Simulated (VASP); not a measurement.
**NaTiO2: single point with LDA**

The system is NaTiO2.

```
Na Ti O
1.0
     1.59205    0.91917    5.70529
    -1.59205    0.91917    5.70529
     0.00000   -1.83834    5.70529
Na Ti O
1 1 2
Direct
  0.00000 0.00000 0.00000
  0.50000 0.50000 0.50000
  0.76380 0.76380 0.76380
  0.23620 0.23620 0.23620
```

* Program: VASP 6.6.1
* Task: single point
* Functional: LDA
* Potentials or basis: VASP PAW LDA potentials, release 64 (Na_pv, Ti_sv, O)
* Cutoff: 520 eV
* k mesh: 10 × 10 × 10
* Occupations: fermi-dirac, width 0.03 eV
* Spin: no spin polarisation
* Dipole correction: no
* Further INCAR settings: ALGO = Normal; EDIFF = 1e-06; NBANDS = 24

```yaml
Pressure: -25.4 GPa
Largest_force: 1.321 eV/Å
Band_gap_on_the_k_mesh: zero (an odd number of electrons rules out a gap without spin polarisation)
```

Forces in eV/Å, atoms in the order of the input:
```
Na   0.000  0.000  0.000
Ti   0.000  0.000  0.000
O    0.000  0.000  1.321
O    0.000  0.000 -1.321
```

Stress tensor (GPa, compression positive):
```
-27.44   0.00   0.00
  0.00 -27.44   0.00
  0.00   0.00 -21.32
```

Levels at points of the mesh, in eV from the Fermi level:
```tsv
k point	band 14	band 15	band 16	band 17	band 18	band 19
(0.00, 0.00, 0.00)	-3.23	-3.23	0.10	0.10	0.59	1.20
(0.50, 0.00, 0.00)	-4.27	-3.95	-0.39	1.06	1.11	2.28
(0.50, 0.50, 0.00)	-4.06	-3.96	-0.57	1.06	1.12	2.44
(0.50, 0.50, 0.50)	-3.28	-3.28	0.11	0.11	0.60	2.39
```

Run time: 4.8 min on 1 thread of Intel(R) Xeon(R) 6975P-C (Granite Rapids), on a shared host, peak memory 0.35 GiB.

Caveat: the stress differs along the axes, from -27 to -21 GPa; an odd number of electrons without spin polarisation forces a metal; a magnetic or distorted state may lie lower; semilocal functionals often make such compounds metallic where correlation or magnetic order opens a gap, which also shifts bond lengths.
